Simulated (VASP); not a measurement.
# SiO2 (P1) in VASP: further runs

Runs on SiO2. Level: PBE. Tasks: single point.

Everything below comes from runs of VASP 6.6.1. Logs are shortened: lines on timing, memory, paths and dates and some standing lists are left out, and cuts for length are marked.

## (1) The cell of the first run

The typed cell holds 6 atoms: a = 5.074 Å, b = 4.994 Å, c = 5.042 Å, α = 122.96°, β = 123.41°, γ = 83.94°.

## (2) Single point, PBE

File INCAR:

```
SYSTEM = SiO2
PREC     = Accurate       ! precision mode
ENCUT    = 520            ! plane-wave cutoff, eV
EDIFF    = 1E-6           ! SCF threshold, eV
ISMEAR   = 0              ! smearing method
SIGMA    = 0.02           ! smearing width, eV
LREAL    = .FALSE.        ! projectors in reciprocal space
LASPH    = .TRUE.         ! aspherical terms in the spheres
NELM     = 100            ! most SCF steps
ALGO     = Normal         ! electronic algorithm
ISIF     = 2              ! what is computed and relaxed
LWAVE    = .FALSE.        ! write WAVECAR
LCHARG   = .FALSE.        ! write CHGCAR
GGA      = PE             ! functional
NBANDS   = 25             ! bands
```

File KPOINTS:

```
regular mesh
0
G
  1 1 1
  0 0 0
```

File POSCAR:

```
SiO2
1.0
   -2.3885848797      2.4146137571      3.7697606263
    2.3704856368     -2.3478870885      3.7159729780
    2.4211115729      2.3804137817     -3.7274496093
Si O
2 4
Direct
   -0.0307515946     -0.0022305666     -0.0007496808
    0.7266070421      0.2897720004      0.5390523173
    0.9500067252      0.6383290985      0.8484468233
    0.3664321211      0.2330867362      0.3625046623
    0.7375185214      0.1218099156      0.1393711296
    0.8822663358      0.0196771364      0.6449320950
```

Potentials or basis: VASP PAW PBE potentials, release 64 (Si, O).

Launch:

```bash
cat potpaw_PBE.64/Si/POTCAR potpaw_PBE.64/O/POTCAR > POTCAR
mpirun -np 1 vasp_gam > vasp.out
```

OUTCAR:

```text
SYSTEM = SiO2
   PREC = Accurate
   ENCUT = 520
   EDIFF = 1E-6
   ISMEAR = 0
   LREAL = .FALSE.
   LASPH = .TRUE.
   NELM = 100
   ISIF = 2
   GGA = PE

 ion  position               nearest neighbor table
   1  0.969  0.998  0.999-   3 1.51   5 1.60   6 1.65   4 1.70   2 2.87   2 3.03   2 3.11
   2  0.727  0.290  0.539-   4 1.50   3 1.50   6 1.68   5 1.74   1 2.87   1 3.03   1 3.11
   3  0.950  0.638  0.848-   2 1.50   1 1.51
   4  0.366  0.233  0.363-   2 1.50   1 1.70
   5  0.738  0.122  0.139-   1 1.60   2 1.74
   6  0.882  0.020  0.645-   1 1.65   2 1.68

  LATTYP: Found a triclinic cell.
 ALAT       =     5.0741297286
 B/A-ratio  =     1.3269236942
 C/A-ratio  =     0.9936731632
 COS(alpha) =     0.0113706310
 COS(beta)  =     0.5506136748
 COS(gamma) =     0.6752660959

  Lattice vectors:

 A1 = (  -2.3885848797,   2.4146137571,   3.7697606263)
 A2 = (  -4.7590705165,   4.7625008456,   0.0537876483)
 A3 = (  -2.4211115729,  -2.3804137817,   3.7274496093)

Analysis of symmetry for initial positions (statically):
=====================================================================
 Subroutine PRICEL returns:
 Original cell was already a primitive cell.

 Routine SETGRP: Setting up the symmetry group for a
 triclinic supercell.

 Subroutine GETGRP returns: Found  1 space group operations
 (whereof  1 operations were pure point group operations)
 out of a pool of  2 trial point group operations.

The static configuration has the point symmetry C_1 .

Analysis of symmetry for dynamics (positions and initial velocities):
=====================================================================
 Subroutine PRICEL returns:
 Original cell was already a primitive cell.

 Routine SETGRP: Setting up the symmetry group for a
 triclinic supercell.

 Subroutine GETGRP returns: Found  1 space group operations
 (whereof  1 operations were pure point group operations)
 out of a pool of  2 trial point group operations.

The dynamic configuration has the point symmetry C_1 .

 Subroutine INISYM returns: Found  1 space group operations
 (whereof  1 operations are pure point group operations),
 and found     1 'primitive' translations

----------------------------------------------------------------------------------------

[... 75 lines left out ...]
   NELM   =    100;   NELMIN=  2; NELMDL= -5     # of ELM steps
   EDIFF  = 0.1E-05   stopping-criterion for ELM
   LREAL  =      F    real-space projection
   EDIFFG = 0.1E-04   stopping-criterion for IOM
   NSW    =      0    number of steps for IOM
   IBRION =     -1    ionic relax: 0-MD 1-quasi-New 2-CG
   NFREE  =      0    steps in history (QN), initial steepest desc. (CG)
   ISIF   =      2    stress and relaxation
   ISYM   =      2    0-nonsym 1-usesym 2-fastsym
   POTIM  = 0.5000    time-step for ionic-motion
   TEBEG  =    0.0;   TEEND  =   0.0 temperature during run
   PSTRESS=    0.0 pullay stress
   NELECT =      32.0000    total number of electrons
   NUPDOWN=      -1.0000    fix difference up-down
   EMIN   =  10.00;   EMAX   =-10.00  energy-range for DOS
   EFERMI =   0.00;   METHOD = LEGACY
   ISMEAR =     0;   SIGMA  =   0.02  broadening in eV -4-tet -1-fermi 0-gaus
   EFERMI_NEDOS =   21; number of points for ismear=-14 and -15
   IALGO  =     38    algorithm
   IMIX   =      4    mixing-type and parameters
     AMIX     =   0.40;   BMIX     =  1.00
     AMIX_MAG =   1.60;   BMIX_MAG =  1.00
  volume/ion in A,a.u.               =      14.33        96.71
  Fermi-wavevector in a.u.,A,eV,Ry     =   1.177566  2.225277 18.866669  1.386661
  Thomas-Fermi vector in A             =   2.313910
   LORBIT       =      0    0 simple, 1 ext, 2 COOP (PROOUT), +10 PAW based schemes
   GGA     = PE    functional components
   LHFCALC =     F    Hartree Fock is set to
   AEXX    =    0.0000 exact exchange contribution
   IVDW    =     0    specifies the selected vdW correction
   LEPSILON=     F    determine dielectric tensor
   LRPA    =     F    only Hartree local field effects (RPA)
 non-spin polarized calculation
 Gauss-broadening in eV      SIGMA  =   0.02
  energy-cutoff  :      520.00
  volume of cell :       85.98
 maximum number of plane-waves:      1159
 NGX is ok and might be reduce to    40
   NGX = 19   NGY = 19   NGZ = 19

 number of electron      32.0000002 magnetization

 Free energy of the ion-electron system (eV)
  ---------------------------------------------------
  ext. energy  EPLUGINS =         0.00000000
  ---------------------------------------------------
  free energy    TOTEN  =       -44.46704892 eV

  energy without entropy =      -44.46704892  energy(sigma->0) =      -44.46704892

 E-fermi :   0.3943     XC(G=0):  -8.3524

 val. band max:        0.2427476773   @ k =   0.0000   0.0000   0.0000
 cond. band min:       5.7610164499   @ k =   0.0000   0.0000   0.0000
 fundamental gap:      5.5182687726
 Fermi energy:         0.3943438465

 k-point     1 :       0.0000    0.0000    0.0000
  band No.  band energies     occupation
      1     -19.7846      2.00000
      2     -17.8093      2.00000
      3     -16.8072      2.00000
      4     -16.3592      2.00000
      5      -9.3319      2.00000
      6      -5.8490      2.00000
[... 17 lines left out ...]
     24      13.2721      0.00000
     25      13.8517      0.00000

------------------------ aborting loop because EDIFF is reached ----------------------------------------

  FORCE on cell =-STRESS in cart. coord.  units (eV):
  Direction    XX          YY          ZZ          XY          YZ          ZX
  --------------------------------------------------------------------------------------
  -------------------------------------------------------------------------------------
  Total        8.6002504      5.1502482      6.5093161     -2.1693443      2.8441352      7.2624660
  in kB      160.2517208     95.9665238    121.2905491    -40.4222126     52.9958467    135.3242779
  external PRESSURE =     125.8362646 kB  Pullay stress =       0.0000000 kB

 VOLUME and BASIS-vectors are now :
 -----------------------------------------------------------------------------
  energy-cutoff  :      520.00
  volume of cell :       85.98
      direct lattice vectors                 reciprocal lattice vectors
    -2.388584880  2.414613757  3.769760626    -0.001092322  0.207394354  0.131736119
     2.370485637 -2.347887088  3.715972978     0.209037566 -0.002601421  0.134116048
     2.421111573  2.380413782 -3.727449609     0.207289229  0.207155117 -0.001345358

 POSITION                                       TOTAL-FORCE (eV/Angst)
 -----------------------------------------------------------------------------------
      2.46936      2.37634      3.63686         3.914235     -0.860059      4.398618
      0.25644      2.35729      1.80663        -7.801437      1.839303     -0.236635
      1.29816      2.81483      2.79077        -0.280062      4.297163     -0.235869
      0.55494      1.20044      0.89629         2.695224     -3.857382     -3.653904
     -1.13544      1.82659      2.71341         1.360063     -1.325556     -0.121742
     -0.49927      3.61934      0.99510         0.111977     -0.093470     -0.150468
 -----------------------------------------------------------------------------------
    total drift:                                0.000691     -0.000765      0.000257

  FREE ENERGIE OF THE ION-ELECTRON SYSTEM (eV)
  ---------------------------------------------------
  free  energy   TOTEN  =       -44.4670489211 eV

  energy  without entropy=      -44.4670489211  energy(sigma->0) =      -44.46704892
```

OSZICAR:

```text
N       E                     dE             d eps       ncg     rms          rms(c)
DAV:   1     0.276502288265E+03    0.27650E+03   -0.17974E+04    50   0.117E+03
DAV:   2    -0.348946900552E+02   -0.31140E+03   -0.27956E+03    75   0.315E+02
DAV:   3    -0.518530668625E+02   -0.16958E+02   -0.16854E+02    67   0.783E+01
DAV:   4    -0.520604568769E+02   -0.20739E+00   -0.20720E+00    52   0.929E+00
DAV:   5    -0.520630543573E+02   -0.25975E-02   -0.25962E-02    68   0.104E+00    0.225E+01
DAV:   6    -0.444779980265E+02    0.75851E+01   -0.23225E+01    68   0.304E+01    0.112E+01
DAV:   7    -0.444702484484E+02    0.77496E-02   -0.15245E+00    68   0.610E+00    0.385E+00
DAV:   8    -0.444600033133E+02    0.10245E-01   -0.91037E-02    59   0.228E+00    0.156E+00
DAV:   9    -0.444662170292E+02   -0.62137E-02   -0.41432E-02    68   0.141E+00    0.322E-01
DAV:  10    -0.444668138461E+02   -0.59682E-03   -0.14756E-03    52   0.284E-01    0.159E-01
DAV:  11    -0.444670636944E+02   -0.24985E-03   -0.65359E-04    60   0.211E-01    0.381E-02
DAV:  12    -0.444670469133E+02    0.16781E-04   -0.83598E-05    60   0.920E-02    0.178E-02
DAV:  13    -0.444670495260E+02   -0.26127E-05   -0.33184E-05    68   0.428E-02    0.907E-03
DAV:  14    -0.444670489211E+02    0.60498E-06   -0.26044E-06    52   0.170E-02
   1 F= -.44467049E+02 E0= -.44467049E+02  d E =-.126101E-26
```

stdout:

```text
POSCAR found type information on POSCAR SiO
 POSCAR found :  2 types and       6 ions
 scaLAPACK will be used
 LDA part: xc-table for (Slater+PW92), standard interpolation
 POSCAR, INCAR and KPOINTS ok, starting setup
 FFT: planning ... GRIDC
 FFT: planning ... GRID_SOFT
 FFT: planning ... GRID
 WAVECAR not read
 entering main loop
```

It took 18 s on 1 thread of Intel Xeon 8259CL, shared host; peak memory 0.21 GiB.

What came out:

```
Free energy   : -44.4670 eV
Pressure      : 12.6 GPa
Largest force : 8.019 eV/Å
```

Forces on the atoms (eV/Å):
```
Si   3.914 -0.860  4.399
Si  -7.801  1.839 -0.237
O   -0.280  4.297 -0.236
O    2.695 -3.857 -3.654
O    1.360 -1.326 -0.122
O    0.112 -0.093 -0.150
```

Caveat: the k points lie up to 1.56 Å⁻¹ apart, too coarse for converged energies, forces and pressures; forces of over 1 eV/Å act on the atoms, so gaps and moduli don't describe the material at rest.

## (3) Single point, PBE

File INCAR:

```
PREC = Accurate
ENCUT = 520
EDIFF = 1E-6
ISMEAR = 0
SIGMA = 0.02
LREAL = False
LASPH = True
NELM = 80
ALGO = Normal
ISIF = 2
LWAVE = False
LCHARG = False
GGA = PE
NBANDS = 25
```

File KPOINTS:

```
regular mesh
0
Gamma
  2 2 2
```

POSCAR is that of step 2.

Potentials or basis: VASP PAW PBE potentials, release 64 (Si, O).

Launch:

```bash
cat potpaw_PBE.64/Si/POTCAR potpaw_PBE.64/O/POTCAR > POTCAR
mpirun -np 1 vasp_std > vasp.out
```

It took 57 s on 1 thread of Intel Xeon 8259CL, shared host; peak memory 0.22 GiB.

Results (log left out):

| Quantity | Value |
| --- | --- |
| Free energy | -46.1406 eV |
| Pressure | 11.5 GPa |
| Largest force | 8.277 eV/Å |
| Band gap on the k mesh | 5.65 eV |

Forces in eV/Å, atoms in the order of the input:
```
Si   4.047 -0.756  4.433
Si  -8.025  2.022 -0.164
O   -0.415  3.102 -0.038
O    1.367 -4.170 -3.782
O    1.572  0.178 -0.218
O    1.453 -0.376 -0.230
```

Stress tensor (GPa, compression positive):
```
14.21 -4.44 12.68
-4.44  8.57  5.30
12.68  5.30 11.85
```

Levels at points of the mesh, in eV from the valence-band top:
| k point | band 14 | band 15 | band 16 | band 17 | band 18 | band 19 |
| --- | --- | --- | --- | --- | --- | --- |
| (0.00, 0.00, 0.00) | -0.77 | -0.06 | 0.00 | 5.65 | 8.41 | 10.44 |
| (0.50, 0.00, 0.00) | -0.90 | -0.29 | -0.10 | 7.79 | 9.05 | 9.42 |
| (0.00, 0.50, 0.00) | -0.60 | -0.20 | -0.11 | 7.94 | 8.76 | 9.80 |
| (0.50, 0.50, 0.00) | -1.06 | -0.44 | -0.04 | 8.69 | 9.03 | 9.61 |
| (0.00, 0.00, 0.50) | -0.71 | -0.54 | -0.25 | 8.66 | 9.05 | 9.73 |
| (0.50, 0.00, 0.50) | -1.01 | -0.77 | -0.14 | 7.76 | 8.99 | 9.15 |
| (0.00, 0.50, 0.50) | -0.91 | -0.43 | -0.28 | 8.08 | 8.22 | 9.76 |
| (0.50, 0.50, 0.50) | -1.19 | -0.34 | -0.16 | 8.16 | 8.72 | 9.96 |

Caveat: the k points lie up to 0.78 Å⁻¹ apart; forces of over 1 eV/Å act on the atoms, so gaps and moduli don't describe the material at rest.

## (4) Single point, PBE

File INCAR:

```
PREC = Accurate
ENCUT = 520
EDIFF = 1E-6
ISMEAR = 0
SIGMA = 0.02
LREAL = F
LASPH = T
NELM = 80
ALGO = Normal
ISIF = 2
LWAVE = F
LCHARG = F
GGA = PE
NBANDS = 25
```

File KPOINTS:

```
Automatic mesh
0
Gamma
  2 2 4
```

POSCAR is that of step 3.

Potentials or basis: VASP PAW PBE potentials, release 64 (Si, O).

Launch:

```bash
cat potpaw_PBE.64/Si/POTCAR potpaw_PBE.64/O/POTCAR > POTCAR
mpirun -np 1 vasp_std > vasp.out
```

OUTCAR:

```text
PREC = Accurate
   ENCUT = 520
   EDIFF = 1E-6
   ISMEAR = 0
   LREAL = F
   LASPH = T
   NELM = 80
   ISIF = 2
   GGA = PE

 ion  position               nearest neighbor table
   1  0.969  0.998  0.999-   3 1.51   5 1.60   6 1.65   4 1.70   2 2.87   2 3.03   2 3.11
   2  0.727  0.290  0.539-   4 1.50   3 1.50   6 1.68   5 1.74   1 2.87   1 3.03   1 3.11
   3  0.950  0.638  0.848-   2 1.50   1 1.51
   4  0.366  0.233  0.363-   2 1.50   1 1.70
   5  0.738  0.122  0.139-   1 1.60   2 1.74
   6  0.882  0.020  0.645-   1 1.65   2 1.68

  LATTYP: Found a triclinic cell.
 ALAT       =     5.0741297286
 B/A-ratio  =     1.3269236942
 C/A-ratio  =     0.9936731632
 COS(alpha) =     0.0113706310
 COS(beta)  =     0.5506136748
 COS(gamma) =     0.6752660959

  Lattice vectors:

 A1 = (  -2.3885848797,   2.4146137571,   3.7697606263)
 A2 = (  -4.7590705165,   4.7625008456,   0.0537876483)
 A3 = (  -2.4211115729,  -2.3804137817,   3.7274496093)

Analysis of symmetry for initial positions (statically):
[... 167 lines left out ...]
  energy without entropy =      -46.14923312  energy(sigma->0) =      -46.14923312

 E-fermi :   0.2047     XC(G=0):  -8.3951

 val. band max:        0.0445725736   @ k =   0.0000   0.0000   0.0000
 cond. band min:       5.6943824153   @ k =   0.0000   0.0000   0.0000
 fundamental gap:      5.6498098417
 Fermi energy:         0.2047386156

 k-point     1 :       0.0000    0.0000    0.0000
  band No.  band energies     occupation
      1     -19.9164      2.00000
      2     -17.9647      2.00000
      3     -16.9706      2.00000
      4     -16.5183      2.00000
      5      -9.4372      2.00000
      6      -5.9921      2.00000
[... 325 lines left out ...]
     24      12.8984      0.00000
     25      13.6614      0.00000

------------------------ aborting loop because EDIFF is reached ----------------------------------------

  FORCE on cell =-STRESS in cart. coord.  units (eV):
  Direction    XX          YY          ZZ          XY          YZ          ZX
  --------------------------------------------------------------------------------------
  -------------------------------------------------------------------------------------
  Total        7.6452459      4.6062268      6.3785160     -2.3545249      2.8395954      6.7919121
  in kB      142.4567604     85.8295669    118.8533027    -43.8727540     52.9112556    126.5562680
  external PRESSURE =     115.7132100 kB  Pullay stress =       0.0000000 kB

 VOLUME and BASIS-vectors are now :
 -----------------------------------------------------------------------------
  energy-cutoff  :      520.00
  volume of cell :       85.98
      direct lattice vectors                 reciprocal lattice vectors
    -2.388584880  2.414613757  3.769760626    -0.001092322  0.207394354  0.131736119
     2.370485637 -2.347887088  3.715972978     0.209037566 -0.002601421  0.134116048
     2.421111573  2.380413782 -3.727449609     0.207289229  0.207155117 -0.001345358

 POSITION                                       TOTAL-FORCE (eV/Angst)
 -----------------------------------------------------------------------------------
      2.46936      2.37634      3.63686         4.045420     -0.756161      4.419703
      0.25644      2.35729      1.80663        -8.029658      2.029219     -0.174281
      1.29816      2.81483      2.79077        -0.392165      3.100353     -0.029726
      0.55494      1.20044      0.89629         1.366287     -4.155813     -3.779231
     -1.13544      1.82659      2.71341         1.560315      0.181987     -0.217015
     -0.49927      3.61934      0.99510         1.449801     -0.399586     -0.219451
 -----------------------------------------------------------------------------------
    total drift:                                0.000561      0.000124     -0.000054

  FREE ENERGIE OF THE ION-ELECTRON SYSTEM (eV)
  ---------------------------------------------------
  free  energy   TOTEN  =       -46.1492331152 eV

  energy  without entropy=      -46.1492331152  energy(sigma->0) =      -46.14923312
```

Run time: 80 s. Hardware: 1 thread of Intel Xeon 8259CL, shared host; peak memory 0.22 GiB.

What came out:

```yaml
Free_energy: -46.1492 eV
Pressure: 11.6 GPa
Largest_force: 8.284 eV/Å
Band_gap_on_the_k_mesh: 5.65 eV
```

Forces in eV/Å, atoms in the order of the input:
```
Si   4.045 -0.756  4.420
Si  -8.030  2.029 -0.174
O   -0.392  3.100 -0.030
O    1.366 -4.156 -3.779
O    1.560  0.182 -0.217
O    1.450 -0.400 -0.219
```

Stress tensor (GPa, compression positive):
```
14.25 -4.39 12.66
-4.39  8.58  5.29
12.66  5.29 11.89
```

Levels at points of the mesh, in eV from the valence-band top:
```
           k point  band 13  band 14  band 15  band 16  band 17  band 18  band 19  band 20
(0.00, 0.00, 0.00)    -1.52    -0.77    -0.06     0.00     5.65     8.41    10.44    10.72
(0.50, 0.00, 0.00)    -1.53    -0.90    -0.29    -0.10     7.80     9.05     9.43    10.04
(0.00, 0.50, 0.00)    -1.78    -0.60    -0.20    -0.11     7.95     8.76     9.80    10.50
(0.50, 0.50, 0.00)    -1.27    -1.06    -0.44    -0.04     8.69     9.03     9.61    10.10
(0.00, 0.00, 0.50)    -1.00    -0.71    -0.54    -0.25     8.66     9.05     9.73    10.39
(0.50, 0.00, 0.50)    -1.17    -1.01    -0.77    -0.14     7.76     8.99     9.15     9.81
(0.00, 0.50, 0.50)    -1.24    -0.91    -0.43    -0.28     8.08     8.22     9.76    10.16
(0.50, 0.50, 0.50)    -1.54    -1.19    -0.34    -0.16     8.16     8.72     9.96    10.23
```

Caveat: the k points lie up to 0.63 Å⁻¹ apart; forces of over 1 eV/Å act on the atoms, so gaps and moduli don't describe the material at rest.

## (5) Summary

```csv
k mesh,gap on the mesh (eV),pressure (GPa),largest force (eV/Å)
1 × 1 × 1,-,12.6,8.02
2 × 2 × 2,5.65,11.5,8.28
2 × 2 × 4,5.65,11.6,8.28
```

Alike in all rows: task single point; level PBE; potentials or basis VASP PAW PBE potentials, release 64 (Si, O); no spin polarisation; cell as given; cutoff (eV) 520; smearing gaussian 0.02 eV.

Caveats: all runs use coarse meshes; forces of over 1 eV/Å act on the atoms, so gaps and moduli don't describe the material at rest.

Total energies depend on the potentials used, so only differences within one code and one set of settings carry meaning.
